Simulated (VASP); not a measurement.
# TiS2 (l.b) in VASP: single point with LDA

Aim: the single point of TiS2 (l.b) with LDA.

Program: VASP 6.6.1. These are calculated values, not measurements. Logs are shortened: lines on timing, memory, paths and dates and some standing lists are left out, and cuts for length are marked.

### Step 1. The cell of the first run

The cell holds a slab with vacuum, 3 atoms: a = 3.283 Å, b = 3.283 Å, c = 24.220 Å, α = 90.00°, β = 90.00°, γ = 120.00°.

### Step 2. Single point, LDA

The input, INCAR:

```
PREC     = Accurate       # precision mode
ENCUT    = 400            # plane-wave cutoff, eV
EDIFF    = 1E-6           # SCF threshold, eV
ISMEAR   = 0              # smearing method
SIGMA    = 0.04           # smearing width, eV
LREAL    = False          # projectors in reciprocal space
LASPH    = True           # aspherical terms in the spheres
NELM     = 120            # most SCF steps
ALGO     = Normal         # electronic algorithm
ISIF     = 2              # what is computed and relaxed
LWAVE    = False          # write WAVECAR
LCHARG   = False          # write CHGCAR
LDIPOL   = True         
IDIPOL   = 3            
DIPOL    = 0.5 0.5 0.627
NBANDS   = 19             # bands
GGA_COMPAT= False        
NELMDL   = -8
```

The input, KPOINTS:

```
regular mesh
0
Gamma
  12 12 1
```

The input, POSCAR:

```
TiS2
1.0
    3.2831601540      0.0000000000      0.0000000000
   -1.6415800770      2.8433000980      0.0000000000
    0.0000000000      0.0000000000     24.2200000000
S Ti
2 1
Direct
    0.0000000000      0.0000000000      0.5676139821
    0.6666666667      0.3333333333      0.6860110366
    0.3333333333      0.6666666667      0.6267396030
```

Potentials or basis: VASP PAW LDA potentials, release 64 (S, Ti_sv).

The run is started by

```sh
> cat potpaw_LDA.64/S/POTCAR potpaw_LDA.64/Ti_sv/POTCAR > POTCAR
> mpirun -np 1 vasp_std > vasp.out
```

OUTCAR:

```text
PREC = Accurate
   ENCUT = 400
   EDIFF = 1E-6
   ISMEAR = 0
   LREAL = False
   LASPH = True
   NELM = 120
   ISIF = 2
   NELMDL = -8

 ion  position               nearest neighbor table
   1  0.000  0.000  0.568-   3 2.38   3 2.38   3 2.38
   2  0.667  0.333  0.686-   3 2.38   3 2.38   3 2.38
   3  0.333  0.667  0.627-   1 2.38   1 2.38   1 2.38   2 2.38   2 2.38   2 2.38

  LATTYP: Found a hexagonal cell.
 ALAT       =     3.2831601540
 C/A-ratio  =     7.3770388479

  Lattice vectors:

 A1 = (   3.2831601540,   0.0000000000,   0.0000000000)
 A2 = (  -1.6415800770,   2.8433000980,   0.0000000000)
 A3 = (   0.0000000000,   0.0000000000,  24.2200000000)

Analysis of symmetry for initial positions (statically):
=====================================================================
 Subroutine PRICEL returns:
 Original cell was already a primitive cell.

 Routine SETGRP: Setting up the symmetry group for a
 hexagonal supercell.

 Subroutine GETGRP returns: Found  6 space group operations
 (whereof  6 operations were pure point group operations)
 out of a pool of 24 trial point group operations.

The static configuration has the point symmetry C_3v.

Analysis of symmetry for dynamics (positions and initial velocities):
=====================================================================
 Subroutine PRICEL returns:
 Original cell was already a primitive cell.

 Routine SETGRP: Setting up the symmetry group for a
 hexagonal supercell.

 Subroutine GETGRP returns: Found  6 space group operations
 (whereof  6 operations were pure point group operations)
 out of a pool of 24 trial point group operations.

The dynamic configuration has the point symmetry C_3v.

 Subroutine INISYM returns: Found  6 space group operations
 (whereof  6 operations are pure point group operations),
 and found     1 'primitive' translations

----------------------------------------------------------------------------------------

                                     Primitive cell

  volume of cell :     226.0939

  direct lattice vectors                    reciprocal lattice vectors
     3.283160154  0.000000000  0.000000000     0.304584593  0.175851997  0.000000000
    -1.641580077  2.843300098  0.000000000     0.000000000  0.351703994  0.000000000
     0.000000000  0.000000000 24.220000000     0.000000000  0.000000000  0.041288192

  length of vectors
     3.283160154  3.283160154 24.220000000     0.351703994  0.351703994  0.041288192

  position of ions in fractional coordinates (direct lattice)
     0.000000000  0.000000000  0.567613982
     0.666666667  0.333333333  0.686011037
     0.333333333  0.666666667  0.626739603
[... 81 lines left out ...]
   TEBEG  =    0.0;   TEEND  =   0.0 temperature during run
   PSTRESS=    0.0 pullay stress
   NELECT =      24.0000    total number of electrons
   NUPDOWN=      -1.0000    fix difference up-down
   EMIN   =  10.00;   EMAX   =-10.00  energy-range for DOS
   EFERMI =   0.00;   METHOD = LEGACY
   ISMEAR =     0;   SIGMA  =   0.04  broadening in eV -4-tet -1-fermi 0-gaus
   EFERMI_NEDOS =   21; number of points for ismear=-14 and -15
   IALGO  =     38    algorithm
   IMIX   =      4    mixing-type and parameters
     AMIX     =   0.40;   BMIX     =  1.00
     AMIX_MAG =   1.60;   BMIX_MAG =  1.00
  volume/ion in A,a.u.               =      75.36       508.59
  Fermi-wavevector in a.u.,A,eV,Ry     =   0.775144  1.464809  8.175032  0.600848
  Thomas-Fermi vector in A             =   1.877349
   LORBIT       =      0    0 simple, 1 ext, 2 COOP (PROOUT), +10 PAW based schemes
   GGA     = CA    functional components
   LHFCALC =     F    Hartree Fock is set to
   AEXX    =    0.0000 exact exchange contribution
   IVDW    =     0    specifies the selected vdW correction
   LEPSILON=     F    determine dielectric tensor
   LRPA    =     F    only Hartree local field effects (RPA)
 non-spin polarized calculation
 Gauss-broadening in eV      SIGMA  =   0.04
  energy-cutoff  :      400.00
  volume of cell :      226.09
 maximum number of plane-waves:      4171
 NGX is ok and might be reduce to    24
   NGX = 11   NGY = 11   NGZ = 79

 dipolmoment           0.000000      0.000000     -0.000001 electrons x Angstroem

 number of electron      23.9999993 magnetization

 dipolmoment           0.000000      0.000000      0.000504 electrons x Angstroem

 Free energy of the ion-electron system (eV)
  ---------------------------------------------------
  ext. energy  EPLUGINS =         0.00000000
  ---------------------------------------------------
  free energy    TOTEN  =       -21.82861670 eV

  energy without entropy =      -21.82794232  energy(sigma->0) =      -21.82827951

 E-fermi :  -3.1370     XC(G=0):  -2.9867

 val. band max:       -3.1428165473   @ k =   0.5000   0.0000   0.0000
 cond. band min:      -3.0882532492   @ k =   0.4167  -0.0000   0.0000
 fundamental gap:      0.0545632981
 Fermi energy:        -3.1369715838

 k-point     1 :       0.0000    0.0000    0.0000
  band No.  band energies     occupation
      1     -59.7395      2.00000
      2     -36.4073      2.00000
      3     -36.3143      2.00000
      4     -36.3143      2.00000
      5     -16.8566      2.00000
      6     -15.5873      2.00000
[... 395 lines left out ...]
      6     -14.8352      2.00000
[... 11 lines left out ...]
     18       4.5826      0.00000
     19       5.3626      0.00000

------------------------ aborting loop because EDIFF is reached ----------------------------------------

 vacuum level on the upper side and lower side of the slab       (xc-potential included)        -0.003        -0.013

  FORCE on cell =-STRESS in cart. coord.  units (eV):
  Direction    XX          YY          ZZ          XY          YZ          ZX
  --------------------------------------------------------------------------------------
  -------------------------------------------------------------------------------------
  Total        0.6172988      0.6172988     -0.1517510      0.0000000      0.0000000      0.0000000
  in kB        4.3743859      4.3743859     -1.0753581      0.0000000      0.0000000      0.0000000
  external PRESSURE =       2.5578046 kB  Pullay stress =       0.0000000 kB

 VOLUME and BASIS-vectors are now :
 -----------------------------------------------------------------------------
  energy-cutoff  :      400.00
  volume of cell :      226.09
      direct lattice vectors                 reciprocal lattice vectors
     3.283160154  0.000000000  0.000000000     0.304584593  0.175851997  0.000000000
    -1.641580077  2.843300098  0.000000000     0.000000000  0.351703994  0.000000000
     0.000000000  0.000000000 24.220000000     0.000000000  0.000000000  0.041288192

 POSITION                                       TOTAL-FORCE (eV/Angst)
 -----------------------------------------------------------------------------------
      0.00000      0.00000     13.74761        -0.000000     -0.000000      0.004828
      1.64158      0.94777     16.61519        -0.000000     -0.000000     -0.033078
     -0.00000      1.89553     15.17963         0.000000      0.000000      0.028251
 -----------------------------------------------------------------------------------
    total drift:                                0.000000     -0.000000      0.000510

  FREE ENERGIE OF THE ION-ELECTRON SYSTEM (eV)
  ---------------------------------------------------
  free  energy   TOTEN  =       -21.8286167031 eV

  energy  without entropy=      -21.8279423151  energy(sigma->0) =      -21.82827951

 vacuum level on the upper side and lower side of the slab         2.812         2.802
```

stdout:

```text
POSCAR found type information on POSCAR S Ti
 POSCAR found :  2 types and       3 ions
 scaLAPACK will be used
 LDA part: xc-table for (Slater(with rela. corr.)+CA(PZ))
 , standard interpolation
 POSCAR, INCAR and KPOINTS ok, starting setup
 FFT: planning ... GRIDC
 FFT: planning ... GRID_SOFT
 FFT: planning ... GRID
 WAVECAR not read
 entering main loop
```

It took 2.8 min on 1 thread of Intel Xeon 8259CL, shared host; peak memory 0.25 GiB.

Results:

```yaml
Free_energy: -21.8286 eV
Largest_force: 0.033 eV/Å
Band_gap_on_the_k_mesh: zero (band 12 reaches -2.71 eV, above the bottom of band 13 at -3.14 eV)
```

Forces in eV/Å, atoms in the order of the input:
```
S    0.000  0.000  0.005
S    0.000  0.000 -0.033
Ti   0.000  0.000  0.028
```
